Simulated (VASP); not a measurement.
# B18N18O (a cell with a defect) in VASP: further runs

Runs on B18N18O (a cell with a defect). Level: PBE. Tasks: single point.

Everything below comes from runs of VASP 6.6.1. Logs are shortened: lines on timing, memory, paths and dates and some standing lists are left out, and cuts for length are marked.

## (1) The cell of the first run

The cell holds a defect, 37 atoms: a = 7.465 Å, b = 7.465 Å, c = 6.495 Å, α = 90.00°, β = 90.00°, γ = 120.00°.

## (2) Single point, PBE

INCAR reads:

```
PREC = Accurate ; ENCUT = 520
EDIFF = 1E-6 ; ISMEAR = -1
SIGMA = 0.01 ; LREAL = Auto
LASPH = True ; NELM = 120
ALGO = Normal ; ISIF = 2
LWAVE = False ; LCHARG = True
GGA = PE ; LELF = True
LVHAR = True ; NELECT = 152.0
NBANDS = 99 ; GGA_COMPAT = False
```

KPOINTS reads:

```
regular mesh
0
Gamma
  1 1 1
```

POSCAR reads:

```
B18N18O
1.0
    7.4650312800      0.0000000000      0.0000000000
   -3.7325156400      6.4649067300      0.0000000000
    0.0000000000      0.0000000000      6.4954828800
B N O
18 18 1
Direct
    0.1289279633      0.2472957564      0.2206049999
    0.2161364755      0.0842176110      0.7784731472
    0.1291289730      0.5821041443      0.2265737632
    0.2149164757      0.4194731824      0.7525474380
    0.1297538288      0.9185923708      0.2246325680
    0.2126063435      0.7508474913      0.7564727813
    0.4659571882      0.2660878295      0.2833373644
    0.5438718754      0.0842776273      0.7767987528
    0.4653899462      0.5825324567      0.1945227204
    0.5332010082      0.4007664933      0.6898135339
    0.4636988958      0.9196319836      0.2376602369
    0.5444530190      0.7481894484      0.7484827672
    0.7926607433      0.2481045848      0.2348085628
    0.8803182425      0.0846678882      0.7464704456
    0.7930871490      0.5824992003      0.1961946515
    0.8778488142      0.4186615698      0.7383116989
    0.7952413746      0.9159183956      0.2166011405
    0.8773432497      0.7471255506      0.7354521732
    0.1028830356      0.1956677881      0.7565365179
    0.2364876116      0.1360458916      0.2238096885
    0.1011728459      0.5292330026      0.7462775423
    0.2406861750      0.4710969744      0.2164856757
    0.1006933095      0.8609251815      0.7592537908
    0.2397240887      0.8044394478      0.2368358178
    0.4345441663      0.1907458300      0.8056529586
    0.5743036890      0.1384717580      0.2557421874
    0.4337386102      0.5307324828      0.7494417413
    0.5772916387      0.4760159935      0.1673315164
    0.4345087731      0.8612428968      0.7639666044
    0.5732389409      0.8058448818      0.2137220628
    0.7681168718      0.1954766020      0.7500375399
    0.9054090747      0.1375329973      0.2268179329
    0.7691381346      0.5283016666      0.7174641341
    0.9061060087      0.4712876964      0.2230203707
    0.7685708058      0.8623238096      0.7362498044
    0.9067545111      0.8055282493      0.2090942313
    0.4658650592      0.3335839309      0.4865248756
```

Potentials or basis: VASP PAW PBE potentials, release 64 (B, N, O).

On the command line:

```
$ cat potpaw_PBE.64/B/POTCAR potpaw_PBE.64/N/POTCAR potpaw_PBE.64/O/POTCAR > POTCAR
$ mpirun -np 1 vasp_gam > vasp.out
```

OUTCAR:

```text
PREC = Accurate
   ENCUT = 520
   EDIFF = 1E-6
   ISMEAR = -1
   LREAL = Auto
   LASPH = True
   NELM = 120
   ISIF = 2
   GGA = PE
   NELECT = 152.0

 ion  position               nearest neighbor table
   1  0.129  0.247  0.221-  20 1.41  32 1.45  22 1.45
   2  0.216  0.084  0.778-  25 1.42  23 1.45  19 1.46
   3  0.129  0.582  0.227-  24 1.44  22 1.44  34 1.44
   4  0.215  0.419  0.753-  27 1.41  21 1.45  19 1.45
   5  0.130  0.919  0.225-  20 1.41  36 1.45  24 1.45
   6  0.213  0.751  0.756-  21 1.43  23 1.44  29 1.44
   7  0.466  0.266  0.283-  37 1.41  20 1.54  26 1.54  28 1.55
   8  0.544  0.084  0.777-  25 1.41  29 1.44  31 1.46
   9  0.465  0.583  0.195-  28 1.42  30 1.45  22 1.46
  10  0.533  0.401  0.690-  37 1.41  27 1.54  33 1.54  25 1.55
  11  0.464  0.920  0.238-  26 1.42  24 1.45  30 1.45
  12  0.544  0.748  0.748-  27 1.41  29 1.45  35 1.45
  13  0.793  0.248  0.235-  26 1.42  32 1.44  34 1.44
  14  0.880  0.085  0.746-  35 1.44  19 1.44  31 1.44
  15  0.793  0.582  0.196-  28 1.41  36 1.44  34 1.46
  16  0.878  0.419  0.738-  33 1.42  21 1.44  31 1.44
[... 18 lines left out ...]
  35  0.769  0.862  0.736-  14 1.44  18 1.45  12 1.45
  36  0.907  0.806  0.209-  17 1.44  15 1.44   5 1.45
  37  0.466  0.334  0.487-  10 1.41   7 1.41

  LATTYP: Found a hexagonal cell.
 ALAT       =     7.4650312800
 C/A-ratio  =     0.8701213212

  Lattice vectors:

 A1 = (   7.4650312800,   0.0000000000,   0.0000000000)
 A2 = (  -3.7325156400,   6.4649067300,   0.0000000000)
 A3 = (   0.0000000000,   0.0000000000,   6.4954828800)

Analysis of symmetry for initial positions (statically):
=====================================================================
 Subroutine PRICEL returns:
 Original cell was already a primitive cell.

 Routine SETGRP: Setting up the symmetry group for a
 hexagonal supercell.

 Subroutine GETGRP returns: Found  1 space group operations
 (whereof  1 operations were pure point group operations)
 out of a pool of 24 trial point group operations.

The static configuration has the point symmetry C_1 .

Analysis of symmetry for dynamics (positions and initial velocities):
=====================================================================
 Subroutine PRICEL returns:
 Original cell was already a primitive cell.
[... 153 lines left out ...]
   NELM   =    120;   NELMIN=  2; NELMDL= -5     # of ELM steps
   EDIFF  = 0.1E-05   stopping-criterion for ELM
   LREAL  =      T    real-space projection
   EDIFFG = 0.1E-04   stopping-criterion for IOM
   NSW    =      0    number of steps for IOM
   IBRION =     -1    ionic relax: 0-MD 1-quasi-New 2-CG
   NFREE  =      0    steps in history (QN), initial steepest desc. (CG)
   ISIF   =      2    stress and relaxation
   ISYM   =      2    0-nonsym 1-usesym 2-fastsym
   POTIM  = 0.5000    time-step for ionic-motion
   TEBEG  =    0.0;   TEEND  =   0.0 temperature during run
   PSTRESS=    0.0 pullay stress
   NELECT =     152.0000    total number of electrons
   NUPDOWN=      -1.0000    fix difference up-down
   EMIN   =  10.00;   EMAX   =-10.00  energy-range for DOS
   EFERMI =   0.00;   METHOD = LEGACY
   ISMEAR =    -1;   SIGMA  =   0.01  broadening in eV -4-tet -1-fermi 0-gaus
   EFERMI_NEDOS =   21; number of points for ismear=-14 and -15
   IALGO  =     38    algorithm
   IMIX   =      4    mixing-type and parameters
     AMIX     =   0.40;   BMIX     =  1.00
     AMIX_MAG =   1.60;   BMIX_MAG =  1.00
  volume/ion in A,a.u.               =       8.47        57.17
  Fermi-wavevector in a.u.,A,eV,Ry     =   1.286138  2.430448 22.506091  1.654151
  Thomas-Fermi vector in A             =   2.418230
   LORBIT       =      0    0 simple, 1 ext, 2 COOP (PROOUT), +10 PAW based schemes
   GGA     = PE    functional components
   LHFCALC =     F    Hartree Fock is set to
   AEXX    =    0.0000 exact exchange contribution
   IVDW    =     0    specifies the selected vdW correction
   LEPSILON=     F    determine dielectric tensor
   LRPA    =     F    only Hartree local field effects (RPA)
 non-spin polarized calculation
  energy-cutoff  :      520.00
  volume of cell :      313.48
 maximum number of plane-waves:      4207
 NGX is ok and might be reduce to    54

 number of electron     151.9999999 magnetization

 Free energy of the ion-electron system (eV)
  ---------------------------------------------------
  ext. energy  EPLUGINS =         0.00000000
  ---------------------------------------------------
  free energy    TOTEN  =      -308.37872981 eV

  energy without entropy =     -308.37872981  energy(sigma->0) =     -308.37872981

 E-fermi :   4.2640     XC(G=0): -10.4999

 val. band max:        3.9765134031   @ k =   0.0000   0.0000   0.0000
 cond. band min:       7.0805472442   @ k =   0.0000   0.0000   0.0000
 fundamental gap:      3.1040338411
 Fermi energy:         4.2640224403

 k-point     1 :       0.0000    0.0000    0.0000
  band No.  band energies     occupation
      1     -15.5820      2.00000
      2     -14.7618      2.00000
      3     -14.6781      2.00000
      4     -13.3009      2.00000
      5     -13.2577      2.00000
      6     -13.2020      2.00000
[... 80 lines left out ...]
     87      10.1094      0.00000
     88      10.2975      0.00000
 [bands above 88 left out]

------------------------ aborting loop because EDIFF is reached ----------------------------------------

  FORCE on cell =-STRESS in cart. coord.  units (eV):
  Direction    XX          YY          ZZ          XY          YZ          ZX
  --------------------------------------------------------------------------------------
  -------------------------------------------------------------------------------------
  Total       33.9615564     32.2524637     39.9563370      0.0073834     -2.4772217      0.0048529
  in kB      173.5772605    164.8421002    204.2165390      0.0377365    -12.6610614      0.0248030
  external PRESSURE =     180.8786332 kB  Pullay stress =       0.0000000 kB

 VOLUME and BASIS-vectors are now :
 -----------------------------------------------------------------------------
  energy-cutoff  :      520.00
  volume of cell :      313.48
      direct lattice vectors                 reciprocal lattice vectors
     7.465031280  0.000000000  0.000000000     0.133957912  0.077340636  0.000000000
    -3.732515640  6.464906730  0.000000000     0.000000000  0.154681273  0.000000000
     0.000000000  0.000000000  6.495482880     0.000000000  0.000000000  0.153953142

 POSITION                                       TOTAL-FORCE (eV/Angst)
 -----------------------------------------------------------------------------------
      0.03942      1.59874      1.43294        -0.002885      0.006753     -0.002506
      1.29912      0.54446      5.05656        -0.008618      0.007038      0.007312
     -1.20876      3.76325      1.47171         0.001531      0.000401      0.001732
      0.03867      2.71185      4.88816         0.002731     -0.007174      0.000451
     -2.46004      5.93861      1.45910         0.005662     -0.003757      0.000362
     -1.21544      4.85416      4.91366         0.002797     -0.001063      0.000956
[... 29 lines left out ...]
      3.76230      5.20767      1.35817         0.000270      0.000783     -0.001194
      2.23259      2.15659      3.16021        -0.007909     -0.000530      0.003235
 -----------------------------------------------------------------------------------
    total drift:                               -0.009395      0.001606      0.006327

  FREE ENERGIE OF THE ION-ELECTRON SYSTEM (eV)
  ---------------------------------------------------
  free  energy   TOTEN  =      -308.3787298143 eV

  energy  without entropy=     -308.3787298143  energy(sigma->0) =     -308.37872981
```

stdout:

```text
POSCAR found type information on POSCAR B N O
 POSCAR found :  3 types and      37 ions
 scaLAPACK will be used
 LDA part: xc-table for (Slater+PW92), standard interpolation
 POSCAR, INCAR and KPOINTS ok, starting setup
 FFT: planning ... GRIDC
 FFT: planning ... GRID_SOFT
 FFT: planning ... GRID
 WAVECAR not read
 entering main loop
 the old and the new charge density differ
 old charge density:   150.00000 new  152.00000
    0.356E+01
```

It took 89 s on 1 thread of Intel Xeon (Emerald Rapids), shared host; peak memory 0.36 GiB.

What came out:

```yaml
Free_energy: -308.3787 eV
Largest_force: 0.056 eV/Å
```

Forces on the atoms (eV/Å):
```
B   -0.003  0.007 -0.003
B   -0.009  0.007  0.007
B    0.002  0.000  0.002
B    0.003 -0.007  0.000
B    0.006 -0.004  0.000
B    0.003 -0.001  0.001
B    0.001 -0.023 -0.051
B    0.009  0.002  0.008
B   -0.007 -0.001 -0.008
B    0.003  0.019  0.050
B   -0.005  0.000  0.004
B    0.005  0.001  0.001
B   -0.001  0.004  0.000
B    0.000 -0.002 -0.001
B    0.005 -0.002 -0.006
B    0.003 -0.009 -0.001
B   -0.002 -0.001 -0.003
B   -0.003  0.005 -0.004
N   -0.001  0.001  0.002
N    0.011  0.001  0.001
N   -0.001 -0.001  0.001
N   -0.002 -0.001  0.000
N   -0.003 -0.002  0.002
N    0.000  0.000 -0.001
N    0.004  0.009  0.000
N   -0.011  0.004  0.002
N    0.008  0.000 -0.002
N    0.003 -0.009 -0.003
N    0.001  0.001 -0.001
N    0.000  0.000  0.001
N   -0.002  0.001 -0.001
N    0.001  0.001  0.001
N   -0.012 -0.003 -0.001
N    0.001  0.000  0.000
N    0.001  0.001  0.000
N    0.000  0.001 -0.001
O   -0.008 -0.001  0.003
```

Caveat: the k points lie up to 0.97 Å⁻¹ apart, too coarse for converged energies, forces and pressures; the cell carries a net charge on a neutralising background, which shifts energy and pressure; the cell is charged against a uniform background, so pressure and absolute levels hang on convention.

## (3) Single point, PBE

INCAR reads:

```
ALGO = Normal
EDIFF = 1E-6
ENCUT = 520
GGA = PE
GGA_COMPAT = False
ISIF = 2
ISMEAR = -1
LASPH = True
LCHARG = False
LREAL = Auto
LWAVE = False
NBANDS = 99
NELECT = 152.0
NELM = 120
PREC = Accurate
SIGMA = 0.01
```

KPOINTS reads:

```
k-points
0
Gamma
  1 1 1
```

POSCAR reads:

```
B18N18O
1.0
    7.4650312800      0.0000000000      0.0000000000
   -3.7325156400      6.4649067300      0.0000000000
    0.0000000000      0.0000000000      6.4954828800
B N O
18 18 1
Direct
    0.1215737948      0.2468054072      0.2329495387
    0.2087822770      0.0837272978      0.7908175964
    0.1217747890      0.5816137987      0.2389183113
    0.2075622720      0.4189828627      0.7648918999
    0.1223997195      0.9181021047      0.2369770516
    0.2052521448      0.7503571969      0.7688172064
    0.4586030464      0.2655974682      0.2956817770
    0.5365176393      0.0837872685      0.7891431684
    0.4580357195      0.5820420851      0.2068672203
    0.5258468290      0.4002761110      0.7021579574
    0.4563447569      0.9191417241      0.2500047283
    0.5370988154      0.7476991545      0.7608272680
    0.7853065759      0.2476142068      0.2471530723
    0.8729641607      0.0841776253      0.7588149924
    0.7857329547      0.5820088555      0.2085391081
    0.8704946809      0.4181712766      0.7506562576
    0.7878872262      0.9154280781      0.2289456983
    0.8699891007      0.7466352575      0.7477966200
    0.0955288569      0.1951774902      0.7688810647
    0.2291333771      0.1355555110      0.2361541955
    0.0938186744      0.5287426283      0.7586220857
    0.2333320776      0.4706067197      0.2288301753
    0.0933391631      0.8604347896      0.7715982496
    0.2323699165      0.8039490455      0.2491803533
    0.4271899719      0.1902555140      0.8179974426
    0.5669494923      0.1379813642      0.2680867110
    0.4263844042      0.5302422192      0.7617862774
    0.5699374947      0.4755256408      0.1796759358
    0.4271545758      0.8607526192      0.7763111130
    0.5658847350      0.8053545997      0.2260664960
    0.7607626733      0.1949862066      0.7623820526
    0.8980548600      0.1370427229      0.2391624055
    0.7617839065      0.5278113118      0.7298086597
    0.8987518157      0.4707973509      0.2353649064
    0.7612165780      0.8618335142      0.7485942542
    0.8994003967      0.8050379662      0.2214386761
    0.4585108054      0.3330935290      0.4988693561
```

Potentials or basis: VASP PAW PBE potentials, release 64 (B, N, O).

On the command line:

```
$ cat potpaw_PBE.64/B/POTCAR potpaw_PBE.64/N/POTCAR potpaw_PBE.64/O/POTCAR > POTCAR
$ mpirun -np 1 vasp_gam > vasp.out
```

It took 82 s on 1 thread of Intel Xeon (Emerald Rapids), shared host; peak memory 0.36 GiB.

Results (log left out):

```yaml
Free_energy: -308.3787 eV
Largest_force: 0.055 eV/Å
```

Forces on the atoms (eV/Å):
```
B   -0.003  0.008 -0.002
B   -0.006  0.006  0.007
B    0.000  0.002  0.001
B    0.005 -0.007  0.001
B    0.005 -0.003  0.001
B    0.001  0.000  0.000
B    0.003 -0.025 -0.048
B    0.005  0.002  0.007
B   -0.008 -0.001 -0.008
B    0.003  0.018  0.052
B   -0.004  0.000  0.002
B    0.003  0.001  0.001
B    0.001  0.007 -0.001
B    0.000 -0.002 -0.002
B    0.006 -0.002 -0.006
B    0.001 -0.007  0.000
B   -0.001  0.000 -0.003
B   -0.001  0.003 -0.005
N   -0.002  0.000  0.003
N    0.011  0.001  0.000
N   -0.002 -0.001  0.001
N   -0.002 -0.001 -0.001
N   -0.004 -0.002  0.001
N    0.000  0.001 -0.001
N    0.005  0.008  0.000
N   -0.011  0.004  0.003
N    0.008  0.000 -0.002
N    0.002 -0.009 -0.002
N    0.001  0.001 -0.001
N    0.000 -0.001  0.001
N   -0.003  0.001  0.000
N    0.001  0.000  0.000
N   -0.012 -0.004 -0.001
N    0.001 -0.001  0.001
N    0.000  0.000  0.000
N    0.000  0.000  0.000
O   -0.005  0.001 -0.001
```

Levels at points of the mesh, in eV from the Fermi level:
| k point | band 73 | band 74 | band 75 | band 76 | band 77 | band 78 | band 79 | band 80 |
| --- | --- | --- | --- | --- | --- | --- | --- | --- |
| (0.00, 0.00, 0.00) | -1.39 | -1.28 | -0.94 | -0.27 | 2.83 | 3.55 | 3.64 | 3.97 |

Caveat: the k points lie up to 0.97 Å⁻¹ apart, too coarse for converged energies, forces and pressures; the cell carries a net charge on a neutralising background, which shifts energy and pressure; the cell is charged against a uniform background, so pressure and absolute levels hang on convention.
